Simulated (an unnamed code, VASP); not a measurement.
AlGa3N4 in VASP and in the unnamed code

```
Al Ga N
1.0
     5.13892    0.00000    0.00002
     0.00000    3.16341    0.00000
    -0.00369    0.00000    5.47699
Al Ga N
1 3 4
Direct
  0.00058 0.50000 0.66730
  0.49917 0.50000 0.33506
  0.49925 0.00000 0.83146
  0.99986 0.00000 0.16619
  0.12733 0.50000 0.33530
  0.12525 0.00000 0.82063
  0.62816 0.00000 0.16089
  0.63967 0.50000 0.66197
```

Change from the starting cell: all N atoms moved -0.050 Å, as atom 5 towards its neighbour atom 8 (N) at 3.080 Å.

Alike in both runs: task single point; functional r2SCAN; k mesh 6 × 8 × 4; occupations gaussian, width 0.05 eV; no spin polarisation.

```csv
,VASP,unnamed code
version,VASP 6.6.1,unnamed code
potentials or method,"VASP PAW PBE potentials, release 64 (Al, Ga_d, N)","scalar-relativistic, plane waves, PAW"
plane-wave cutoff (eV),520,500
valence electrons in the cell,62,62
```

|  | VASP | unnamed code | unnamed code less VASP |
| --- | --- | --- | --- |
| gap on the k mesh at the Fermi level (eV) | 2.82 | 2.82 | +0.001 |
| least direct gap on the mesh (eV) | 2.82 | 2.82 | +0.001 |
| pressure (GPa) | 1.0 | 0.2 | -0.73 |
| traceless stress, the component that is largest in VASP (GPa) | 3.39 | 3.28 | -0.110 |
| rms of the force components (eV/Å) | 0.384 | 0.380 | -0.0043 |

VASP's potentials were made for PBE, not for r2SCAN. Atom by atom the forces differ by 0.030 eV/Å (rms over components). The functional is the same, so the differences come from potentials, cutoffs and numerics.

Time and hardware:

|  | VASP | unnamed code |
| --- | --- | --- |
| wall time | not given | 19 s |
| run on | 1 core | 2 threads |
| processor | AMD EPYC 9R45 (Zen 5) | virtual AMD Turin (Zen 5) |
| launch command | `mpirun -np 1 vasp_std > vasp.out` | `dft run input.yaml --threads 2 --pin off --max-ram 5120MiB --backend cpu --events-out ev --progress --plain --runs-dir out` |

Each run was timed once on a host shared with other jobs, which can slow it. A run may also have computed things that aren't shown. The unnamed code was a development build.
